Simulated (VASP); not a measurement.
# Hf in VASP: single point with PBE

Aim: the single point of Hf with PBE.

Everything below comes from runs of VASP 6.6.1. Logs are shortened: lines on timing, memory, paths and dates and some standing lists are left out, and cuts for length are marked.

**1. The cell of the first run**

The cell holds a slab with vacuum, 12 atoms: a = 6.244 Å, b = 6.244 Å, c = 24.352 Å, α = 90.00°, β = 90.00°, γ = 120.00°.

**2. Single point, PBE**

INCAR reads:

```
SYSTEM = Hf
PREC = Accurate
ENCUT = 400
EDIFF = 1E-6
ISMEAR = 1
SIGMA = 0.1
LREAL = .FALSE.
LASPH = .TRUE.
NELM = 120
ALGO = Normal
ISIF = 2
LWAVE = .FALSE.
LCHARG = .FALSE.
LDIPOL = .TRUE.
IDIPOL = 3
DIPOL = 0.5 0.5 0.638
GGA = PE
NBANDS = 72
GGA_COMPAT = .FALSE.
NELMDL = -8
```

KPOINTS reads:

```
Automatic mesh
0
G
  6 6 1
  0 0 0
```

POSCAR reads:

```
Hf
1.0
    5.4073333126      3.1219253436      0.0000000000
   -5.4073333126      3.1219253436      0.0000000000
    0.0000000000      0.0000000000     24.3515258767
Hf
12
Direct
    0.0000000000      0.6666666667      0.5484406420
    0.0029736468      0.1245434807      0.5206857107
    0.4549031672      0.6636930199      0.5206857107
    0.5421231860      0.2117634994      0.5206857107
    0.1556123176      0.5000296309      0.6465140539
    0.1666370357     -0.0110839799      0.6465140539
    0.6777506466      0.5110543490      0.6465140539
    0.6666666667      0.0000000000      0.6342924968
    0.0000000000      0.6666666667      0.7531559623
   -0.0122128860      0.1585592423      0.7399984606
    0.5041054616      0.6788795527      0.7399984606
    0.5081074244      0.1625612050      0.7399984606
```

Potentials or basis: VASP PAW PBE potentials, release 64 (Hf_pv).

Command:

```console
> cat potpaw_PBE.64/Hf_pv/POTCAR > POTCAR
> mpirun -np 1 vasp_std > vasp.out
```

OUTCAR:

```text
SYSTEM = Hf
   PREC = Accurate
   ENCUT = 400
   EDIFF = 1E-6
   ISMEAR = 1
   LREAL = .FALSE.
   LASPH = .TRUE.
   NELM = 120
   ISIF = 2
   GGA = PE
   NELMDL = -8

 ion  position               nearest neighbor table
   1  0.000  0.667  0.548-   2 2.93   3 2.93   4 2.93   6 2.96   7 2.96   5 2.96   4 3.46   3 3.46
                             2 3.46
   2  0.003  0.125  0.521-   1 2.93   3 3.13   4 3.13   4 3.18   3 3.18   8 3.32   1 3.46   6 3.47
                             5 3.68
   3  0.455  0.664  0.521-   1 2.93   2 3.13   4 3.13   4 3.18   2 3.18   8 3.32   1 3.46   5 3.47
                             7 3.68
   4  0.542  0.212  0.521-   1 2.93   2 3.13   3 3.13   3 3.18   2 3.18   8 3.32   1 3.46   7 3.47
                             6 3.68
   5  0.156  0.500  0.647-  10 2.93  11 2.96   1 2.96   7 3.02   6 3.02   8 3.10   9 3.13   8 3.17
                             6 3.23   7 3.23   3 3.47   2 3.68
   6  0.167  0.989  0.647-  12 2.93  10 2.96   1 2.96   7 3.02   5 3.02   8 3.10   9 3.13   8 3.17
                             5 3.23   7 3.23   2 3.47   4 3.68
   7  0.678  0.511  0.647-  11 2.93  12 2.96   1 2.96   5 3.02   6 3.02   8 3.10   9 3.13   8 3.17
                             6 3.23   5 3.23   4 3.47   3 3.68
   8  0.667  0.000  0.634-   5 3.10   7 3.10   6 3.10  10 3.11  11 3.11  12 3.11   6 3.17   7 3.17
                             5 3.17   2 3.32   4 3.32   3 3.32
   9  0.000  0.667  0.753-  11 3.13  10 3.13  12 3.13   6 3.13   7 3.13   5 3.13  12 3.15  10 3.15
                            11 3.15
  10  0.988  0.159  0.740-   5 2.93   6 2.96  12 3.01  11 3.01   8 3.11   9 3.13   9 3.15  11 3.24
                            12 3.24
  11  0.504  0.679  0.740-   7 2.93   5 2.96  12 3.01  10 3.01   8 3.11   9 3.13   9 3.15  10 3.24
                            12 3.24
  12  0.508  0.163  0.740-   6 2.93   7 2.96  11 3.01  10 3.01   8 3.11   9 3.13   9 3.15  10 3.24
                            11 3.24

  LATTYP: Found a hexagonal cell.
 ALAT       =     6.2438506872
 C/A-ratio  =     3.9000813915

  Lattice vectors:

 A1 = (   5.4073333126,   3.1219253436,   0.0000000000)
 A2 = (  -5.4073333126,   3.1219253436,   0.0000000000)
 A3 = (   0.0000000000,   0.0000000000,  24.3515258767)

Analysis of symmetry for initial positions (statically):
=====================================================================
 Subroutine PRICEL returns:
 Original cell was already a primitive cell.

 Routine SETGRP: Setting up the symmetry group for a
 hexagonal supercell.

 Subroutine GETGRP returns: Found  3 space group operations
 (whereof  1 operations were pure point group operations)
 out of a pool of 24 trial point group operations.

The static configuration has the point symmetry C_1 .
 The point group associated with its full space group is C_3 .

Analysis of symmetry for dynamics (positions and initial velocities):
=====================================================================
 Subroutine PRICEL returns:
 Original cell was already a primitive cell.

 Routine SETGRP: Setting up the symmetry group for a
 hexagonal supercell.

 Subroutine GETGRP returns: Found  3 space group operations
 (whereof  1 operations were pure point group operations)
 out of a pool of 24 trial point group operations.

The dynamic configuration has the point symmetry C_1 .
 The point group associated with its full space group is C_3 .

 Subroutine INISYM returns: Found  3 space group operations
 (whereof  1 operations are pure point group operations),
 and found     1 'primitive' translations

----------------------------------------------------------------------------------------

                                     Primitive cell

  volume of cell :     822.1704

  direct lattice vectors                    reciprocal lattice vectors
     5.407333313  3.121925344  0.000000000     0.092467020  0.160157577  0.000000000
    -5.407333313  3.121925344  0.000000000    -0.092467020  0.160157577  0.000000000
     0.000000000  0.000000000 24.351525877     0.000000000  0.000000000  0.041065188

  length of vectors
     6.243850687  6.243850687 24.351525877     0.184934041  0.184934041  0.041065188

  position of ions in fractional coordinates (direct lattice)
     0.000000000  0.666666667  0.548440642
     0.002973647  0.124543481  0.520685711
     0.454903167  0.663693020  0.520685711
     0.542123186  0.211763499  0.520685711
[... 35 lines left out ...]
     0.015411170  0.026692930  0.000000000     0.166666667  0.000000000  0.000000000
    -0.015411170  0.026692930  0.000000000     0.000000000  0.166666667  0.000000000
     0.000000000  0.000000000  0.041065188     0.000000000  0.000000000  1.000000000

  Length of vectors
     0.030822340  0.030822340  0.041065188

  Shift w.r.t. Gamma in fractional coordinates (k-lattice)
     0.000000000  0.000000000  0.000000000

 Subroutine IBZKPT returns following result:
 ===========================================

 Found      8 irreducible k-points:

 Following reciprocal coordinates:
            Coordinates               Weight
  0.000000  0.000000  0.000000      1.000000
  0.166667  0.000000  0.000000      6.000000
  0.333333  0.000000  0.000000      6.000000
  0.500000  0.000000  0.000000      3.000000
  0.166667  0.166667  0.000000      6.000000
  0.333333  0.166667  0.000000      6.000000
 -0.333333  0.500000  0.000000      6.000000
  0.333333  0.333333  0.000000      2.000000
   k-points           NKPTS =      8   k-points in BZ     NKDIM =      8   number of bands    NBANDS=     72
   number of dos      NEDOS =    301   number of ions     NIONS =     12
   total plane-waves  NPLWV = 282240
   dimension x,y,z NGX =    42 NGY =   42 NGZ =  160
   dimension x,y,z NGXF=    84 NGYF=   84 NGZF=  320
   ions per type =              12
   NGX,Y,Z   is equivalent  to a cutoff of  11.18, 11.18, 10.92 a.u.
   NGXF,Y,Z  is equivalent  to a cutoff of  22.37, 22.37, 21.85 a.u.
 SYSTEM =  Hf
   PREC   = accura    normal or accurate (medium, high low for compatibility)
   ISTART =      0    job   : 0-new  1-cont  2-samecut
   ICHARG =      2    charge: 1-file 2-atom 10-const
   ISPIN  =      1    spin polarized calculation?
   LNONCOLLINEAR =      F non collinear calculations
   LSORBIT =      F    spin-orbit coupling
   LASPH  =      T    aspherical Exc in radial PAW
   ENCUT  =  400.0 eV  29.40 Ry    5.42 a.u.  10.18 10.18 39.71*2*pi/ulx,y,z
   NELM   =    120;   NELMIN=  2; NELMDL= -8     # of ELM steps
   EDIFF  = 0.1E-05   stopping-criterion for ELM
   LREAL  =      F    real-space projection
[... 7 lines left out ...]
   TEBEG  =    0.0;   TEEND  =   0.0 temperature during run
   PSTRESS=    0.0 pullay stress
   NELECT =     120.0000    total number of electrons
   NUPDOWN=      -1.0000    fix difference up-down
   EMIN   =  10.00;   EMAX   =-10.00  energy-range for DOS
   EFERMI =   0.00;   METHOD = LEGACY
   ISMEAR =     1;   SIGMA  =   0.10  broadening in eV -4-tet -1-fermi 0-gaus
   EFERMI_NEDOS =   21; number of points for ismear=-14 and -15
   IALGO  =     38    algorithm
   IMIX   =      4    mixing-type and parameters
     AMIX     =   0.40;   BMIX     =  1.00
     AMIX_MAG =   1.60;   BMIX_MAG =  1.00
  volume/ion in A,a.u.               =      68.51       462.36
  Fermi-wavevector in a.u.,A,eV,Ry     =   0.861948  1.628846 10.108519  0.742955
  Thomas-Fermi vector in A             =   1.979678
   LORBIT       =      0    0 simple, 1 ext, 2 COOP (PROOUT), +10 PAW based schemes
   GGA     = PE    functional components
   LHFCALC =     F    Hartree Fock is set to
   AEXX    =    0.0000 exact exchange contribution
   IVDW    =     0    specifies the selected vdW correction
   LEPSILON=     F    determine dielectric tensor
   LRPA    =     F    only Hartree local field effects (RPA)
 non-spin polarized calculation
 Methfessel and Paxton  Order N= 1 SIGMA  =   0.10
  energy-cutoff  :      400.00
  volume of cell :      822.17
 maximum number of plane-waves:     15000
 NGX is ok and might be reduce to    42
   NGX = 21   NGY = 21   NGZ = 79

 dipolmoment           0.000000      0.000000     -0.030006 electrons x Angstroem

 number of electron     120.0000015 magnetization

 dipolmoment           0.000000      0.000000      0.075902 electrons x Angstroem

 Free energy of the ion-electron system (eV)
  ---------------------------------------------------
  ext. energy  EPLUGINS =         0.00000000
  ---------------------------------------------------
  free energy    TOTEN  =      -110.13948933 eV

  energy without entropy =     -110.12177051  energy(sigma->0) =     -110.13358306

 E-fermi :  -1.0650     XC(G=0):  -4.5253

 val. band max:       -1.0913950976   @ k =   0.1667   0.0000   0.0000
 cond. band min:      -1.0628769321   @ k =   0.0000   0.0000   0.0000
 fundamental gap:      0.0285181655
 Fermi energy:        -1.0650459116

 k-point     1 :       0.0000    0.0000    0.0000
  band No.  band energies     occupation
      1     -32.3281      2.00000
      2     -32.3054      2.00000
      3     -32.3054      2.00000
      4     -32.2845      2.00000
      5     -32.2129      2.00000
      6     -32.2129      2.00000
[... 589 lines left out ...]
     71      -0.1146     -0.00000
     72       0.0833     -0.00000

------------------------ aborting loop because EDIFF is reached ----------------------------------------

 vacuum level on the upper side and lower side of the slab       (xc-potential included)         0.033        -0.374

  FORCE on cell =-STRESS in cart. coord.  units (eV):
  Direction    XX          YY          ZZ          XY          YZ          ZX
  --------------------------------------------------------------------------------------
  -------------------------------------------------------------------------------------
  Total       -3.8629591     -3.8629591     -4.4344807      0.0000001     -0.0000000      0.0000000
  in kB       -7.5278136     -7.5278136     -8.6415475      0.0000002     -0.0000000      0.0000000
  external PRESSURE =      -7.8990582 kB  Pullay stress =       0.0000000 kB

 VOLUME and BASIS-vectors are now :
 -----------------------------------------------------------------------------
  energy-cutoff  :      400.00
  volume of cell :      822.17
      direct lattice vectors                 reciprocal lattice vectors
     5.407333313  3.121925344  0.000000000     0.092467020  0.160157577  0.000000000
    -5.407333313  3.121925344  0.000000000    -0.092467020  0.160157577  0.000000000
     0.000000000  0.000000000 24.351525877     0.000000000  0.000000000  0.041065188

 POSITION                                       TOTAL-FORCE (eV/Angst)
 -----------------------------------------------------------------------------------
     -3.60489      2.08128     13.35537        -0.000000     -0.000000     -1.074311
     -0.65737      0.39810     12.67949        -0.602410      0.332280      0.764129
     -1.12900      3.49217     12.67949         0.588967      0.355562      0.764129
      1.78636      2.35358     12.67949         0.013442     -0.687842      0.764129
     -1.86238      2.04687     15.74360         0.206095      0.019333     -0.170415
     -4.44634      3.60755     15.74360        -0.119790      0.168817     -0.170415
      0.90138      3.71136     15.74360        -0.086305     -0.188150     -0.170415
      3.60489      2.08128     15.44599        -0.000000     -0.000000     -0.711361
     -3.60489      2.08128     18.34050        -0.000000     -0.000000     -0.182623
      4.48391      3.57881     18.02009         0.019407     -0.009472      0.062384
     -0.94506      3.69319     18.02009        -0.017907     -0.012071      0.062384
      1.86848      2.09378     18.02009        -0.001500      0.021543      0.062384
 -----------------------------------------------------------------------------------
    total drift:                               -0.000000      0.000000      0.000927

  FREE ENERGIE OF THE ION-ELECTRON SYSTEM (eV)
  ---------------------------------------------------
  free  energy   TOTEN  =      -110.1394893336 eV

  energy  without entropy=     -110.1217705112  energy(sigma->0) =     -110.13358306

 vacuum level on the upper side and lower side of the slab         3.073         2.658
```

Run time: 29 min. Hardware: 1 thread of Oxide Virtual Turin-like, shared host; peak memory 0.62 GiB.

Results:

```
Free energy            : -110.1395 eV
Largest force          : 1.074 eV/Å
Band gap on the k mesh : zero (bands 60 and 61 overlap by 0.33 eV)
```

Forces in eV/Å, atoms in the order of the input:
```
Hf   0.000  0.000 -1.074
Hf  -0.602  0.332  0.764
Hf   0.589  0.356  0.764
Hf   0.013 -0.688  0.764
Hf   0.206  0.019 -0.170
Hf  -0.120  0.169 -0.170
Hf  -0.086 -0.188 -0.170
Hf   0.000  0.000 -0.711
Hf   0.000  0.000 -0.183
Hf   0.019 -0.009  0.062
Hf  -0.018 -0.012  0.062
Hf  -0.002  0.022  0.062
```

Levels at points of the mesh, in eV from the Fermi level:
```
           k point  band 57  band 58  band 59  band 60  band 61  band 62  band 63  band 64
(0.00, 0.00, 0.00)     0.00     0.07     0.07     0.15     0.80     0.80     0.81     0.95
(0.50, 0.00, 0.00)    -0.56    -0.52    -0.34    -0.27    -0.14    -0.05     0.07     0.19
```

Caveat: spin-orbit coupling is left out, which moves the levels of the heavy elements.

The gap in the log of VASP goes by the Fermi energy; the results here count the filled bands.